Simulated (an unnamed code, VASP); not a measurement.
## C: VASP beside the unnamed code

INCAR

```
SYSTEM = C
ALGO = Normal ; EDIFF = 1E-6
EDIFFG = -0.04 ; ENCUT = 600
GGA = PE ; IBRION = 2
ISIF = 3 ; ISMEAR = 0
LASPH = .True. ; LCHARG = .False.
LREAL = .False. ; LWAVE = .False.
NELM = 100 ; NSW = 90
PREC = Accurate ; SIGMA = 0.1
```

File KPOINTS:

```
k-points
0
Gamma
  6 6 6
  0 0 0
```

Contents of POSCAR:

```
C
1.0
   -2.8004508500      2.8004508500      1.6521493900
    2.8004508500     -2.8004508500      1.6521493900
    2.8004508500      2.8004508500     -1.6521493900
C
8
Direct
    0.7841337900      0.7841337900      0.0000000000
    0.5341337900      0.0341337900      0.5000000000
    0.6415729900      0.6415729900      0.2831459900
    0.3584270100      0.3584270100      0.7168540100
    0.3915729900      0.6084270100      0.5000000000
    0.1084270100      0.8915729900      0.5000000000
    0.2158662100      0.2158662100      0.0000000000
    0.9658662100      0.4658662100      0.5000000000
```

Input for the unnamed code:

```yaml
crystal:
  lattice:
    - [-2.80045085, 2.80045085, 1.65214939]
    - [2.80045085, -2.80045085, 1.65214939]
    - [2.80045085, 2.80045085, -1.65214939]
  atoms:
    - { symbol: C, position: [0.78413379, 0.78413379, 0.0] }
    - { symbol: C, position: [0.53413379, 0.03413379, 0.5] }
    - { symbol: C, position: [0.64157299, 0.64157299, 0.28314599] }
    - { symbol: C, position: [0.35842701, 0.35842701, 0.71685401] }
    - { symbol: C, position: [0.39157299, 0.60842701, 0.5] }
    - { symbol: C, position: [0.10842701, 0.89157299, 0.5] }
    - { symbol: C, position: [0.21586621, 0.21586621, 0.0] }
    - { symbol: C, position: [0.96586621, 0.46586621, 0.5] }
basis:
  ecutwfc: 420
kpoints:
  mp_grid: { grid: [6, 6, 6] }
hamiltonian:
  xc: pbe
scf:
  occupations: { method: gaussian, width: 0.1 }
  lower_state_search: "off"
output:
  forces: true
  stress: true
  eigenvalues: true
relax:
  adjacent_minimum: "off"
  f_tol: 0.04
  max_steps: 70
  cell: { stress_tol: 0.4 }
```

Alike in both runs: task relaxation of cell and atoms; functional PBE; k mesh 6 × 6 × 6; occupations gaussian, width 0.1 eV; no spin polarisation.

|  | VASP | unnamed code |
| --- | --- | --- |
| version | VASP 6.6.1 | unnamed code |
| potentials or method | VASP PAW PBE potentials, release 64 (C), cutoff 600 eV | scalar-relativistic, plane waves, PAW |
| valence electrons in the cell | 32 | 32 |

VASP gave:

| Property | Result |
| --- | --- |
| gap on the k mesh at the Fermi level, each at its own relaxed structure (eV) | none |
| relaxed volume (Å³/atom) | 8.34 |
| relaxed cell length with the largest relative difference (Å) | 4.775 |

Task: Which values does the unnamed code return?

Result: gap on the k mesh at the Fermi level, each at its own relaxed structure (eV): none; relaxed volume (Å³/atom): 8.32; relaxed cell length with the largest relative difference (Å): 4.770.

A gap of «none» marks a metal or a gap that the smearing closes.

The k mesh is coarse, so the values compare programs but aren't converged. Noted on VASP's run: the volume moved by over 15 %.

Run times:

|  | VASP | unnamed code |
| --- | --- | --- |
| wall time | not given | 13 s |
| run on | 1 core | 1 thread |
| processor | Intel Xeon 8259CL | AMD EPYC 9R45 (Zen 5) |
| launch command | `mpirun -np 1 vasp_std > vasp.out` | `dft run input.yaml --threads 1 --pin off --max-ram 2560MiB --backend cpu --events-out ev --progress --plain --runs-dir out` |

Each run was timed once on a host shared with other jobs, which can slow it. The unnamed code's time covers its whole relaxation, of 11 steps. The unnamed code was a development build. These times show the scale of the cost.
